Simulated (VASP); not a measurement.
La2O, 3 atoms in the cell. Symmetry: P4/mmm, No. 123, tetragonal system. The conventional cell has a = 3.429 Å, b = 3.429 Å, c = 8.108 Å, α = 90.00°, β = 90.00°, γ = 90.00°. La (site symmetry 4/mmm) has 6 La at 3.43 to 4.05 Å within 4.5 Å. La (site symmetry 4/mmm) has 4 O at 2.42 Å within 3.2 Å. Within 3.2 Å of O (site symmetry 4/mmm) lie 4 La at 2.42 Å. The cell was generated, and may not be a known phase.

* Program: VASP 6.6.1
* Task: single point
* Functional: PBE
* Potentials or basis: VASP PAW PBE potentials, release 64 (La, O)
* Cutoff: 600 eV
* k mesh: 5 × 5 × 4
* Occupations: gaussian, width 0.2 eV
* Spin: no spin polarisation
* Dipole correction: no
* Further INCAR settings: ALGO = Normal; EDIFF = 1e-06; NBANDS = 21

Potentials or basis: VASP PAW PBE potentials, release 64 (La, O).

Run with:

```console
$ cat potpaw_PBE.64/La/POTCAR potpaw_PBE.64/O/POTCAR > POTCAR
$ mpirun -np 1 vasp_std > vasp.out
```

Hardware: 1 thread of Intel Xeon 8481C, with other jobs on the host.

Question: Estimate the wall time of this run.

Answer: Run time: 62 s on 1 thread of Intel Xeon 8481C (shared host), peak memory 0.25 GiB. Counts: scf iterations 15, k points 18.
